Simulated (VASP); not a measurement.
# Zn (P3_121) in VASP: further runs

Zn is run at these levels: PBEsol; tasks: single point, relaxation of cell and atoms.

Everything below comes from runs of VASP 6.6.1. Logs are shortened: lines on timing, memory, paths and dates and some standing lists are left out, and cuts for length are marked.

**1. The cell of the first run**

It takes space group P3_121 (No. 152, trigonal). The conventional cell has a = 3.615 Å, b = 3.615 Å, c = 4.101 Å, α = 90.00°, β = 90.00°, γ = 120.00°. Within 2.6 Å of Zn (site symmetry 2) lie 2 Zn at 1.96 Å.

**2. Single point, PBEsol**

Input file INCAR:

```
SYSTEM = Zn
  PREC = Accurate
  ENCUT = 520
  EDIFF = 1E-6
  ISMEAR = 0
  SIGMA = 0.1
  LREAL = .FALSE.
  LASPH = .TRUE.
  NELM = 80
  ALGO = Normal
  ISIF = 2
  LWAVE = .FALSE.
  LCHARG = .TRUE.
  GGA = PS
  LELF = .TRUE.
  LVHAR = .TRUE.
  NBANDS = 25
```

Input file KPOINTS:

```
regular mesh
0
G
  6 6 4
  0 0 0
```

Input file POSCAR:

```
Zn
1.0
    3.6151095483      0.0000000000      0.0000000000
   -1.8075547742      3.1307767064      0.0000000000
    0.0000000000      0.0000000000      4.1014627979
Zn
3
Direct
    0.2254000000      0.0000000000      0.3333333333
    0.0000000000      0.2254000000      0.6666666667
    0.7746000000      0.7746000000      0.0000000000
```

Potentials or basis: VASP PAW PBE potentials, release 64 (Zn).

Started as:

```
$ cat potpaw_PBE.64/Zn/POTCAR > POTCAR
$ mpirun -np 1 vasp_std > vasp.out
```

OUTCAR:

```text
SYSTEM = Zn
   PREC = Accurate
   ENCUT = 520
   EDIFF = 1E-6
   ISMEAR = 0
   LREAL = .FALSE.
   LASPH = .TRUE.
   NELM = 80
   ISIF = 2
   GGA = PS

 ion  position               nearest neighbor table
   1  0.225  0.000  0.333-   3 1.96   2 1.96   3 2.84   3 2.84   2 2.84   2 2.84
   2  0.000  0.225  0.667-   3 1.96   1 1.96   3 2.84   3 2.84   1 2.84   1 2.84
   3  0.775  0.775  0.000-   1 1.96   2 1.96   1 2.84   2 2.84   2 2.84   1 2.84

  LATTYP: Found a hexagonal cell.
 ALAT       =     3.6151095483
 C/A-ratio  =     1.1345334749

  Lattice vectors:

 A1 = (   3.6151095483,   0.0000000000,   0.0000000000)
 A2 = (  -1.8075547742,   3.1307767064,   0.0000000000)
 A3 = (   0.0000000000,   0.0000000000,   4.1014627979)

Analysis of symmetry for initial positions (statically):
=====================================================================
 Subroutine PRICEL returns:
 Original cell was already a primitive cell.

 Routine SETGRP: Setting up the symmetry group for a
 hexagonal supercell.

 Subroutine GETGRP returns: Found  6 space group operations
 (whereof  2 operations were pure point group operations)
 out of a pool of 24 trial point group operations.

The static configuration has the point symmetry C_2 .
 The point group associated with its full space group is D_3 .

Analysis of symmetry for dynamics (positions and initial velocities):
=====================================================================
 Subroutine PRICEL returns:
 Original cell was already a primitive cell.

 Routine SETGRP: Setting up the symmetry group for a
 hexagonal supercell.

 Subroutine GETGRP returns: Found  6 space group operations
 (whereof  2 operations were pure point group operations)
 out of a pool of 24 trial point group operations.

The dynamic configuration has the point symmetry C_2 .
 The point group associated with its full space group is D_3 .

 Subroutine INISYM returns: Found  6 space group operations
 (whereof  2 operations are pure point group operations),
 and found     1 'primitive' translations

----------------------------------------------------------------------------------------

                                     Primitive cell

  volume of cell :      46.4208

  direct lattice vectors                    reciprocal lattice vectors
     3.615109548  0.000000000  0.000000000     0.276616790  0.159704778  0.000000000
    -1.807554774  3.130776706  0.000000000     0.000000000  0.319409557  0.000000000
     0.000000000  0.000000000  4.101462798     0.000000000  0.000000000  0.243815451

  length of vectors
     3.615109548  3.615109548  4.101462798     0.319409557  0.319409557  0.243815451

  position of ions in fractional coordinates (direct lattice)
     0.225400000  0.000000000  0.333333333
     0.000000000  0.225400000  0.666666667
     0.774600000  0.774600000  0.000000000

  ion indices of the primitive-cell ions
   primitive index   ion index
                 1           1
                 2           2
                 3           3

----------------------------------------------------------------------------------------

 KPOINTS: regular mesh

Automatic generation of k-mesh.
 Grid dimensions read from file:
 generate k-points for:    6    6    4

 Generating k-lattice:

  Cartesian coordinates                     Fractional coordinates (reciprocal lattice)
     0.046102798  0.026617463  0.000000000     0.166666667 -0.000000000  0.000000000
     0.000000000  0.053234926  0.000000000     0.000000000  0.166666667  0.000000000
     0.000000000  0.000000000  0.060953863     0.000000000  0.000000000  0.250000000

  Length of vectors
     0.053234926  0.053234926  0.060953863

  Shift w.r.t. Gamma in fractional coordinates (k-lattice)
     0.000000000  0.000000000  0.000000000

 Subroutine IBZKPT returns following result:
 ===========================================

 Found     24 irreducible k-points:

 Following reciprocal coordinates:
            Coordinates               Weight
  0.000000  0.000000  0.000000      1.000000
  0.166667  0.000000  0.000000      6.000000
  0.333333  0.000000  0.000000      6.000000
  0.500000  0.000000  0.000000      3.000000
  0.166667  0.166667  0.000000      6.000000
  0.333333  0.166667  0.000000     12.000000
[... 16 lines left out ...]
  0.333333  0.166667  0.500000     12.000000
  0.333333  0.333333  0.500000      2.000000
   k-points           NKPTS =     24   k-points in BZ     NKDIM =     24   number of bands    NBANDS=     25
   number of dos      NEDOS =    301   number of ions     NIONS =      3
   total plane-waves  NPLWV =  25088
   dimension x,y,z NGX =    28 NGY =   28 NGZ =   32
   dimension x,y,z NGXF=    56 NGYF=   56 NGZF=   64
   ions per type =               3
   NGX,Y,Z   is equivalent  to a cutoff of  12.88, 12.88, 12.97 a.u.
   NGXF,Y,Z  is equivalent  to a cutoff of  25.75, 25.75, 25.94 a.u.
 SYSTEM =  Zn
   PREC   = accura    normal or accurate (medium, high low for compatibility)
   ISTART =      0    job   : 0-new  1-cont  2-samecut
   ICHARG =      2    charge: 1-file 2-atom 10-const
   ISPIN  =      1    spin polarized calculation?
   LNONCOLLINEAR =      F non collinear calculations
   LSORBIT =      F    spin-orbit coupling
   LASPH  =      T    aspherical Exc in radial PAW
   ENCUT  =  520.0 eV  38.22 Ry    6.18 a.u.   6.72  6.72  7.63*2*pi/ulx,y,z
   NELM   =     80;   NELMIN=  2; NELMDL= -5     # of ELM steps
   EDIFF  = 0.1E-05   stopping-criterion for ELM
   LREAL  =      F    real-space projection
   EDIFFG = 0.1E-04   stopping-criterion for IOM
   NSW    =      0    number of steps for IOM
   IBRION =     -1    ionic relax: 0-MD 1-quasi-New 2-CG
   NFREE  =      0    steps in history (QN), initial steepest desc. (CG)
   ISIF   =      2    stress and relaxation
   ISYM   =      2    0-nonsym 1-usesym 2-fastsym
   POTIM  = 0.5000    time-step for ionic-motion
   TEBEG  =    0.0;   TEEND  =   0.0 temperature during run
   PSTRESS=    0.0 pullay stress
   NELECT =      36.0000    total number of electrons
   NUPDOWN=      -1.0000    fix difference up-down
   EMIN   =  10.00;   EMAX   =-10.00  energy-range for DOS
   EFERMI =   0.00;   METHOD = LEGACY
   ISMEAR =     0;   SIGMA  =   0.10  broadening in eV -4-tet -1-fermi 0-gaus
   EFERMI_NEDOS =   21; number of points for ismear=-14 and -15
   IALGO  =     38    algorithm
   IMIX   =      4    mixing-type and parameters
     AMIX     =   0.40;   BMIX     =  1.00
     AMIX_MAG =   1.60;   BMIX_MAG =  1.00
  volume/ion in A,a.u.               =      15.47       104.42
  Fermi-wavevector in a.u.,A,eV,Ry     =   1.504082  2.842303 30.779958  2.262263
  Thomas-Fermi vector in A             =   2.615108
   LORBIT       =      0    0 simple, 1 ext, 2 COOP (PROOUT), +10 PAW based schemes
   GGA     = PS    functional components
   LHFCALC =     F    Hartree Fock is set to
   AEXX    =    0.0000 exact exchange contribution
   IVDW    =     0    specifies the selected vdW correction
   LEPSILON=     F    determine dielectric tensor
   LRPA    =     F    only Hartree local field effects (RPA)
 non-spin polarized calculation
 Gauss-broadening in eV      SIGMA  =   0.10
  energy-cutoff  :      520.00
  volume of cell :       46.42
 maximum number of plane-waves:      1270
 NGX is ok and might be reduce to    28

 number of electron      36.0000000 magnetization

 Free energy of the ion-electron system (eV)
  ---------------------------------------------------
  ext. energy  EPLUGINS =         0.00000000
  ---------------------------------------------------
  free energy    TOTEN  =        -0.40710175 eV

  energy without entropy =       -0.40052025  energy(sigma->0) =       -0.40381100

 E-fermi :   2.4360     XC(G=0): -11.4344

 val. band max:        2.3818658254   @ k =   0.1667   0.0000   0.0000
 cond. band min:       2.5106390888   @ k =   0.3333   0.0000   0.5000
 fundamental gap:      0.1287732634
 Fermi energy:         2.4360466980

 k-point     1 :       0.0000    0.0000    0.0000
  band No.  band energies     occupation
      1      -7.7514      2.00000
      2      -6.8204      2.00000
      3      -6.8204      2.00000
      4      -6.3752      2.00000
      5      -6.3752      2.00000
      6      -6.3170      2.00000
[... 17 lines left out ...]
     24      10.5286      0.00000
     25      15.9475      0.00000

 k-point     2 :       0.1667    0.0000    0.0000
  band No.  band energies     occupation
      1      -7.3918      2.00000
      2      -6.7944      2.00000
      3      -6.7849      2.00000
      4      -6.4219      2.00000
      5      -6.3519      2.00000
      6      -6.2719      2.00000
[... 17 lines left out ...]
     24      12.4505      0.00000
     25      14.2191      0.00000

 k-point     3 :       0.3333    0.0000    0.0000
  band No.  band energies     occupation
      1      -6.7936      2.00000
      2      -6.7404      2.00000
      3      -6.5505      2.00000
      4      -6.5224      2.00000
      5      -6.2583      2.00000
      6      -6.1911      2.00000
[... 17 lines left out ...]
     24      13.0880      0.00000
     25      14.1833      0.00000

 k-point     4 :       0.5000    0.0000    0.0000
  band No.  band energies     occupation
      1      -6.7340      2.00000
      2      -6.7191      2.00000
      3      -6.5640      2.00000
      4      -6.3003      2.00000
      5      -6.2098      2.00000
      6      -6.1514      2.00000
[... 17 lines left out ...]
     24      13.0477      0.00000
     25      13.9064      0.00000
[... 477 lines left out ...]
 k-point    22 :       0.1667    0.1667    0.5000
  band No.  band energies     occupation
      1      -6.8118      2.00000
      2      -6.5424      2.00000
      3      -6.5389      2.00000
      4      -6.3766      2.00000
      5      -6.1193      2.00000
      6      -6.0353      2.00000
[... 17 lines left out ...]
     24      13.6898      0.00000
     25      14.3821      0.00000

 k-point    23 :       0.3333    0.1667    0.5000
  band No.  band energies     occupation
      1      -6.8004      2.00000
      2      -6.5251      2.00000
      3      -6.5021      2.00000
      4      -6.3077      2.00000
      5      -6.0640      2.00000
      6      -5.9770      2.00000
[... 17 lines left out ...]
     24      15.3591      0.00000
     25      16.9746      0.00000

 k-point    24 :       0.3333    0.3333    0.5000
  band No.  band energies     occupation
      1      -6.7920      2.00000
      2      -6.4964      2.00000
      3      -6.4964      2.00000
      4      -6.2506      2.00000
      5      -6.0094      2.00000
      6      -6.0094      2.00000
[... 17 lines left out ...]
     24      15.6063      0.00000
     25      17.3515      0.00000

------------------------ aborting loop because EDIFF is reached ----------------------------------------

  FORCE on cell =-STRESS in cart. coord.  units (eV):
  Direction    XX          YY          ZZ          XY          YZ          ZX
  --------------------------------------------------------------------------------------
  -------------------------------------------------------------------------------------
  Total        9.0905918      9.0905918     15.4434938     -0.0000000      0.0000000      0.0000000
  in kB      313.7548187    313.7548188    533.0203721     -0.0000000      0.0000000      0.0000000
  external PRESSURE =     386.8433365 kB  Pullay stress =       0.0000000 kB

 VOLUME and BASIS-vectors are now :
 -----------------------------------------------------------------------------
  energy-cutoff  :      520.00
  volume of cell :       46.42
      direct lattice vectors                 reciprocal lattice vectors
     3.615109548  0.000000000  0.000000000     0.276616790  0.159704778  0.000000000
    -1.807554774  3.130776706  0.000000000     0.000000000  0.319409557  0.000000000
     0.000000000  0.000000000  4.101462798     0.000000000  0.000000000  0.243815451

 POSITION                                       TOTAL-FORCE (eV/Angst)
 -----------------------------------------------------------------------------------
      0.81485      0.00000      1.36715         7.887133      0.000000      0.000000
     -0.40742      0.70568      2.73431        -3.943567      6.830458     -0.000000
      1.40013      2.42510      0.00000        -3.943567     -6.830458     -0.000000
 -----------------------------------------------------------------------------------
    total drift:                               -0.000021     -0.000037     -0.000000

  FREE ENERGIE OF THE ION-ELECTRON SYSTEM (eV)
  ---------------------------------------------------
  free  energy   TOTEN  =        -0.4071017523 eV

  energy  without entropy=       -0.4005202462  energy(sigma->0) =       -0.40381100
```

Run time: 9.8 s. Hardware: 1 thread of AMD EPYC 9R45 (Zen 5), shared host; peak memory 0.14 GiB.

Results:

| Item | Value |
| --- | --- |
| Free energy | -0.4071 eV |
| Pressure | 38.7 GPa |
| Largest force | 7.887 eV/Å |
| Band gap on the k mesh | zero (bands 18 and 19 overlap by 8.22 eV) |

Forces in eV/Å, atoms in the order of the input:
```
Zn   7.887  0.000  0.000
Zn  -3.944  6.830  0.000
Zn  -3.944 -6.830  0.000
```

Caveat: the k points lie up to 0.38 Å⁻¹ apart, too coarse for converged energies and pressures of a metal; the PAW data sets were made with another functional, which shifts forces and pressure a little.

**3. Relaxation of cell and atoms, PBEsol**

Input file INCAR:

```
PREC = Accurate ; ENCUT = 600
EDIFF = 1E-6 ; ISMEAR = 0
SIGMA = 0.1 ; LREAL = False
LASPH = True ; NELM = 60
ALGO = Normal ; ISIF = 3
LWAVE = False ; LCHARG = False
GGA = PS ; IBRION = 2
NSW = 90 ; EDIFFG = -0.04
```

Input file KPOINTS:

```
regular mesh
0
Gamma
  6 6 4
```

POSCAR is that of step 2.

Potentials or basis: VASP PAW PBE potentials, release 64 (Zn).

Started as:

```
$ cat potpaw_PBE.64/Zn/POTCAR > POTCAR
$ mpirun -np 1 vasp_std > vasp.out
```

It took 91 s on 1 thread of AMD EPYC 9R45 (Zen 5), shared host; peak memory 0.16 GiB.

Results (log left out):

| Quantity | Value |
| --- | --- |
| Free energy | -3.9164 eV |
| Relaxed volume | 16.96 Å³/atom |
| Relaxed cell | a = 3.624 Å, b = 3.624 Å, c = 4.474 Å, α = 90.00°, β = 90.00°, γ = 120.00° |
| Space group after relaxing (to 0.1 Å) | Pm-3m (No. 221) |
| Energy gained by relaxing | 1169.8 meV/atom |
| Ionic steps | 10 |
| Pressure after relaxing | 0.3 GPa |
| Largest force after relaxing | 0.021 eV/Å |
| Band gap on the k mesh | zero (bands 18 and 19 overlap by 8.49 eV) |

Forces on the atoms (eV/Å):
```
Zn  -0.021  0.000  0.000
Zn   0.010 -0.018  0.000
Zn   0.010  0.018  0.000
```

The path:
| step | energy change (eV) | largest force (eV/Å) | pressure (GPa) | volume (Å³) |
| --- | --- | --- | --- | --- |
| 1 | 0.0000 | 7.8867 | 38.60 | 46.42 |
| 2 | -2.5029 | 0.0030 | -8.54 | 76.05 |
| 3 | -3.0932 | 0.7201 | -4.96 | 60.80 |
| 4 | -3.0933 | 0.7603 | -4.64 | 60.49 |
| 5 | -3.2866 | 0.7190 | -3.31 | 56.48 |
| 6 | -3.4531 | 0.5136 | 1.15 | 50.63 |
| 7 | -3.4566 | 0.4244 | 3.23 | 49.06 |
| 8 | -3.4580 | 0.4546 | 2.49 | 49.55 |
| 9 | -3.5038 | 0.1243 | 0.96 | 50.40 |
| 10 | -3.5094 | 0.0206 | 0.31 | 50.88 |

Final structure:
```xyz
3
Lattice="3.6238 0.0000 0.0000 -1.8119 3.1383 0.0000 0.0000 0.0000 4.4740" Properties=species:S:1:pos:R:3 pbc="T T T"
Zn   -0.6001    3.1383    1.4913
Zn   -0.6059    1.0494    2.9827
Zn    1.2060    2.0889    0.0000
```

Levels at points of the mesh, in eV from the Fermi level:
```tsv
k point	band 14	band 15	band 16	band 17	band 18	band 19	band 20	band 21	band 22
(0.00, 0.00, 0.00)	-6.63	-6.63	-6.63	-1.34	-1.34	5.98	6.00	6.00	6.02
(0.50, 0.00, 0.00)	-6.81	-6.33	-4.98	-4.97	1.44	1.55	2.97	2.98	3.04
(0.00, 0.00, 0.50)	-6.60	-6.60	-6.31	-6.31	5.77	5.95	5.95	8.42	8.44
(0.50, 0.00, 0.50)	-6.81	-6.60	-3.15	-3.15	-2.94	-2.71	4.02	4.02	6.04
```

Caveat: the k points lie up to 0.35 Å⁻¹ apart in the final cell, too coarse for converged energies and pressures of a metal; the PAW data sets were made with another functional, which shifts forces and pressure a little.

The gap in the log of VASP goes by the Fermi energy; the results here count the filled bands.